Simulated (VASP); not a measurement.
# Tl (P6/mmm) in VASP: further runs

Tl is run at these levels: LDA; tasks: single point, relaxation of cell and atoms.

Program: VASP 6.6.1. These are calculated values, not measurements. Logs are shortened: lines on timing, memory, paths and dates and some standing lists are left out, and cuts for length are marked.

### Step 1. The cell of the first run

Symmetry: P6/mmm, No. 191, hexagonal system. The conventional cell has a = 3.229 Å, b = 3.229 Å, c = 3.051 Å, α = 90.00°, β = 90.00°, γ = 120.00°. Within 4.0 Å of Tl (site symmetry 6/mmm) lie 8 Tl at 3.05 to 3.23 Å.

This isn't the form of Tl at room conditions, which is hcp.

### Step 2. Single point, LDA

Input file INCAR:

```
  ALGO = Normal
  EDIFF = 1E-6
  ENCUT = 520
  ISIF = 2
  ISMEAR = -1
  LASPH = True
  LCHARG = False
  LREAL = False
  LWAVE = False
  NBANDS = 12
  NELM = 100
  PREC = Accurate
  SIGMA = 0.05
```

Input file KPOINTS:

```
k-points
0
Gamma
  14 14 13
```

Input file POSCAR:

```
Tl
1.0
    3.2294192484      0.0000000000      0.0000000000
   -1.6147096242      2.7967591086      0.0000000000
    0.0000000000      0.0000000000      3.0511306539
Tl
1
Direct
    0.0000000000      0.0000000000      0.0000000000
```

Potentials or basis: VASP PAW LDA potentials, release 64 (Tl_d).

Run with:

```bash
cat potpaw_LDA.64/Tl_d/POTCAR > POTCAR
mpirun -np 1 vasp_std > vasp.out
```

OUTCAR:

```text
EDIFF = 1E-6
   ENCUT = 520
   ISIF = 2
   ISMEAR = -1
   LASPH = True
   LREAL = False
   NELM = 100
   PREC = Accurate

 ion  position               nearest neighbor table
   1  0.000  0.000  0.000-

  LATTYP: Found a hexagonal cell.
 ALAT       =     3.2294192484
 C/A-ratio  =     0.9447923664

  Lattice vectors:

 A1 = (   3.2294192484,   0.0000000000,   0.0000000000)
 A2 = (  -1.6147096242,   2.7967591086,   0.0000000000)
 A3 = (   0.0000000000,   0.0000000000,   3.0511306539)

Analysis of symmetry for initial positions (statically):
=====================================================================
 Subroutine PRICEL returns:
 Original cell was already a primitive cell.

 Routine SETGRP: Setting up the symmetry group for a
 hexagonal supercell.

 Subroutine GETGRP returns: Found 24 space group operations
 (whereof 24 operations were pure point group operations)
 out of a pool of 24 trial point group operations.

The static configuration has the point symmetry D_6h.

Analysis of symmetry for dynamics (positions and initial velocities):
=====================================================================
 Subroutine PRICEL returns:
 Original cell was already a primitive cell.

 Routine SETGRP: Setting up the symmetry group for a
 hexagonal supercell.

 Subroutine GETGRP returns: Found 24 space group operations
 (whereof 24 operations were pure point group operations)
 out of a pool of 24 trial point group operations.

The dynamic configuration has the point symmetry D_6h.

 Subroutine INISYM returns: Found 24 space group operations
 (whereof 24 operations are pure point group operations),
 and found     1 'primitive' translations

----------------------------------------------------------------------------------------

                                     Primitive cell

  volume of cell :      27.5575

  direct lattice vectors                    reciprocal lattice vectors
     3.229419248  0.000000000  0.000000000     0.309653199  0.178778358  0.000000000
    -1.614709624  2.796759109  0.000000000     0.000000000  0.357556715  0.000000000
     0.000000000  0.000000000  3.051130654     0.000000000  0.000000000  0.327747354

  length of vectors
     3.229419248  3.229419248  3.051130654     0.357556715  0.357556715  0.327747354

  position of ions in fractional coordinates (direct lattice)
     0.000000000  0.000000000  0.000000000

  ion indices of the primitive-cell ions
   primitive index   ion index
                 1           1

[... 79 lines left out ...]
   POTIM  = 0.5000    time-step for ionic-motion
   TEBEG  =    0.0;   TEEND  =   0.0 temperature during run
   PSTRESS=    0.0 pullay stress
   NELECT =      13.0000    total number of electrons
   NUPDOWN=      -1.0000    fix difference up-down
   EMIN   =  10.00;   EMAX   =-10.00  energy-range for DOS
   EFERMI =   0.00;   METHOD = LEGACY
   ISMEAR =    -1;   SIGMA  =   0.05  broadening in eV -4-tet -1-fermi 0-gaus
   EFERMI_NEDOS =   21; number of points for ismear=-14 and -15
   IALGO  =     38    algorithm
   IMIX   =      4    mixing-type and parameters
     AMIX     =   0.40;   BMIX     =  1.00
     AMIX_MAG =   1.60;   BMIX_MAG =  1.00
  volume/ion in A,a.u.               =      27.56       185.97
  Fermi-wavevector in a.u.,A,eV,Ry     =   1.274410  2.408286 22.097507  1.624121
  Thomas-Fermi vector in A             =   2.407180
   LORBIT       =      0    0 simple, 1 ext, 2 COOP (PROOUT), +10 PAW based schemes
   GGA     = CA    functional components
   LHFCALC =     F    Hartree Fock is set to
   AEXX    =    0.0000 exact exchange contribution
   IVDW    =     0    specifies the selected vdW correction
   LEPSILON=     F    determine dielectric tensor
   LRPA    =     F    only Hartree local field effects (RPA)
 non-spin polarized calculation
  energy-cutoff  :      520.00
  volume of cell :       27.56
 maximum number of plane-waves:       756
   NGX = 13   NGY = 13   NGZ = 11

 number of electron      12.9999996 magnetization

 Free energy of the ion-electron system (eV)
  ---------------------------------------------------
  ext. energy  EPLUGINS =         0.00000000
  ---------------------------------------------------
  free energy    TOTEN  =        -2.85233569 eV

  energy without entropy =       -2.84847099  energy(sigma->0) =       -2.85040334

 E-fermi :   6.7782     XC(G=0): -10.6377

 val. band max:        6.7778477200   @ k =   0.2857   0.2143   0.2308
 cond. band min:       6.7808541608   @ k =   0.2143   0.1429   0.3846
 fundamental gap:      0.0030064409
 Fermi energy:         6.7782124486

 k-point     1 :       0.0000    0.0000    0.0000
  band No.  band energies     occupation
      1      -5.7320      2.00000
      2      -5.0407      2.00000
      3      -5.0407      2.00000
      4      -4.3757      2.00000
      5      -4.3757      2.00000
      6      -3.7920      2.00000
      7      13.9064      0.00000
      8      16.3818      0.00000
      9      16.3818      0.00000
     10      17.9347      0.00000
     11      18.1992      0.00000
     12      21.6068      0.00000
[... 331 lines left out ...]
 k-point    24 :       0.3571    0.2857    0.0000
  band No.  band energies     occupation
      1      -5.4286      2.00000
      2      -4.9352      2.00000
      3      -4.7308      2.00000
      4      -4.6437      2.00000
      5      -4.5900      2.00000
      6       1.6912      2.00000
      7       5.2556      2.00000
      8       6.5814      1.96169
      9      19.5664      0.00000
     10      20.5312      0.00000
     11      21.5022      0.00000
     12      23.7061      0.00000

 [... further k-points ...]

------------------------ aborting loop because EDIFF is reached ----------------------------------------

  FORCE on cell =-STRESS in cart. coord.  units (eV):
  Direction    XX          YY          ZZ          XY          YZ          ZX
  --------------------------------------------------------------------------------------
  -------------------------------------------------------------------------------------
  Total        0.2195699      0.2195699      0.2185780      0.0000000      0.0000000     -0.0000000
  in kB       12.7656538     12.7656538     12.7079883      0.0000000      0.0000000     -0.0000000
  external PRESSURE =      12.7464320 kB  Pullay stress =       0.0000000 kB

 VOLUME and BASIS-vectors are now :
 -----------------------------------------------------------------------------
  energy-cutoff  :      520.00
  volume of cell :       27.56
      direct lattice vectors                 reciprocal lattice vectors
     3.229419248  0.000000000  0.000000000     0.309653199  0.178778358  0.000000000
    -1.614709624  2.796759109  0.000000000     0.000000000  0.357556715  0.000000000
     0.000000000  0.000000000  3.051130654     0.000000000  0.000000000  0.327747354

 POSITION                                       TOTAL-FORCE (eV/Angst)
 -----------------------------------------------------------------------------------
      0.00000      0.00000      0.00000        -0.000000      0.000000      0.000000
 -----------------------------------------------------------------------------------
    total drift:                                0.000000      0.000000      0.000000

  FREE ENERGIE OF THE ION-ELECTRON SYSTEM (eV)
  ---------------------------------------------------
  free  energy   TOTEN  =        -2.8523356936 eV

  energy  without entropy=       -2.8484709864  energy(sigma->0) =       -2.85040334
```

OSZICAR:

```text
N       E                     dE             d eps       ncg     rms          rms(c)
DAV:   1     0.516163149189E+02    0.51616E+02   -0.66891E+03  4256   0.946E+02
DAV:   2    -0.227437662330E+01   -0.53891E+02   -0.52845E+02  4612   0.217E+02
DAV:   3    -0.289011775618E+01   -0.61574E+00   -0.61505E+00  4736   0.212E+01
DAV:   4    -0.289303045369E+01   -0.29127E-02   -0.29125E-02  4800   0.165E+00
DAV:   5    -0.289306506302E+01   -0.34609E-04   -0.34609E-04  4884   0.174E-01    0.299E+00
DAV:   6    -0.285929433325E+01    0.33771E-01   -0.53296E-02  4532   0.221E+00    0.204E+00
DAV:   7    -0.285289198717E+01    0.64023E-02   -0.18066E-02  4584   0.126E+00    0.738E-01
DAV:   8    -0.285233491811E+01    0.55707E-03   -0.10661E-03  4692   0.324E-01    0.367E-02
DAV:   9    -0.285233595925E+01   -0.10411E-05   -0.57432E-06  4944   0.257E-02    0.706E-03
DAV:  10    -0.285233569360E+01    0.26564E-06   -0.38185E-07  3100   0.666E-03
   1 F= -.28523357E+01 E0= -.28504033E+01  d E =-.386471E-02
```

stdout:

```text
POSCAR found type information on POSCAR Tl
 POSCAR found :  1 types and       1 ions
 scaLAPACK will be used
 LDA part: xc-table for (Slater(with rela. corr.)+CA(PZ))
 , standard interpolation
 POSCAR, INCAR and KPOINTS ok, starting setup
 FFT: planning ... GRIDC
 FFT: planning ... GRID_SOFT
 FFT: planning ... GRID
 WAVECAR not read
 entering main loop
```

It took 22 s on 1 thread of Intel Xeon 8481C, shared host; peak memory 0.17 GiB.

Results:

* Free energy: -2.8523 eV
* Pressure: 1.3 GPa
* Band gap on the k mesh: zero (an odd number of electrons rules out a gap without spin polarisation)

Caveat: spin-orbit coupling is left out, which moves the levels of the heavy elements.

### Step 3. Relaxation of cell and atoms, LDA, target pressure 1.2 GPa, at which the enthalpy is minimised

Input file INCAR:

```
SYSTEM = Tl
PREC = Accurate ; ENCUT = 600
EDIFF = 1E-7 ; ISMEAR = -1
SIGMA = 0.05 ; LREAL = .FALSE.
LASPH = .TRUE. ; NELM = 80
ALGO = Normal ; ISIF = 3
LWAVE = .FALSE. ; LCHARG = .FALSE.
IBRION = 2 ; NSW = 60
EDIFFG = -0.005 ; PSTRESS = 12.0
```

Input file KPOINTS:

```
regular mesh
0
G
  14 14 13
  0 0 0
```

Input file POSCAR:

```
Tl
1.0
    3.2351989939      0.0000000000      0.0000000000
   -1.6175994969      2.8017645150      0.0000000000
    0.0000000000      0.0000000000      3.0410870542
Tl
1
Direct
    0.0000000000      0.0000000000      0.0000000000
```

Potentials or basis: VASP PAW LDA potentials, release 64 (Tl_d).

Run with:

```bash
cat potpaw_LDA.64/Tl_d/POTCAR > POTCAR
mpirun -np 1 vasp_std > vasp.out
```

It took 49 s on 1 thread of Intel Xeon 8481C, shared host; peak memory 0.19 GiB.

The run converged. Its results:

```yaml
Free_energy: -2.8530 eV
Relaxed_volume: 27.63 Å³/atom
Relaxed_cell: a = 3.233 Å, b = 3.233 Å, c = 3.053 Å, α = 90.00°, β = 90.00°, γ = 120.00°
Space_group_after_relaxing_to_0.1_Å: P6/mmm (No. 191)
Energy_change_on_relaxing_the_run_minimises_the_enthalpy: -0.6 meV/atom
Ionic_steps: 6
Pressure_after_relaxing: 1.2 GPa
Band_gap_on_the_k_mesh: zero (an odd number of electrons rules out a gap without spin polarisation)
```

Step by step:
```csv
step,energy change (eV),largest force (eV/Å),pressure (GPa),volume (Å³)
1,0.0000,0.0000,1.31,27.57
2,-0.0007,0.0000,1.19,27.64
3,-0.0008,0.0000,1.13,27.66
4,-0.0008,0.0000,1.15,27.66
5,-0.0008,0.0000,1.16,27.66
6,-0.0006,0.0000,1.22,27.63
```

Final structure:
```
Tl
1.0
     3.23276    0.00000    0.00000
    -1.61638    2.79965    0.00000
     0.00000    0.00000    3.05308
Tl
1
Direct
  0.00000 0.00000 0.00000
```

Levels at points of the mesh, in eV from the Fermi level:
```
           k point  band 3  band 4  band 5  band 6  band 7  band 8  band 9  band 10
(0.00, 0.00, 0.00)  -11.81  -11.15  -11.15  -10.55    7.12    9.58    9.58    11.15
(0.50, 0.00, 0.00)  -11.50  -11.23  -11.06   -5.64   -3.29    5.27    9.75    11.46
```

Caveat: the cell is relaxed towards a set pressure, so the run minimises the enthalpy, not the energy; spin-orbit coupling is left out, which moves the levels of the heavy elements.

### Step 4. Single point, LDA

Input file INCAR:

```
SYSTEM = Tl
PREC     = Accurate       ! precision mode
ENCUT    = 520            ! plane-wave cutoff, eV
EDIFF    = 1E-7           ! SCF threshold, eV
ISMEAR   = -1             ! smearing method
SIGMA    = 0.05           ! smearing width, eV
LREAL    = .FALSE.        ! projectors in reciprocal space
LASPH    = .TRUE.         ! aspherical terms in the spheres
NELM     = 100            ! most SCF steps
ALGO     = Normal         ! electronic algorithm
ISIF     = 2              ! what is computed and relaxed
LWAVE    = .FALSE.        ! write WAVECAR
LCHARG   = .FALSE.        ! write CHGCAR
GGA      = CA             ! functional
NBANDS   = 12             ! bands
```

Input file KPOINTS:

```
Automatic mesh
0
G
  14 14 13
  0 0 0
```

Input file POSCAR:

```
Tl
1.0
    3.2294192484      0.0000000000      0.0000000000
   -1.6147096242      2.7967591086      0.0000000000
    0.0000000000      0.0000000000      3.0511306539
Tl
1
Direct
    0.0000000000      0.0000000000      0.0000000000
```

Run with:

```bash
cat potpaw_LDA.64/Tl_d/POTCAR > POTCAR
mpirun -np 1 vasp_std > vasp.out
```

Run time: 11 s. Hardware: 1 thread of Intel Xeon 8481C, shared host; peak memory 0.16 GiB.

Results (log left out):

- Free energy: -2.8523 eV
- Pressure: 1.3 GPa
- Band gap on the k mesh: zero (an odd number of electrons rules out a gap without spin polarisation)

Levels at points of the mesh, in eV from the Fermi level:
| k point | band 5 | band 6 | band 7 | band 8 | band 9 | band 10 |
| --- | --- | --- | --- | --- | --- | --- |
| (0.00, 0.00, 0.00) | -11.15 | -10.57 | 7.13 | 9.60 | 9.60 | 11.16 |
| (0.50, 0.00, 0.00) | -11.06 | -5.64 | -3.30 | 5.28 | 9.77 | 11.48 |

Caveat: spin-orbit coupling is left out, which moves the levels of the heavy elements.
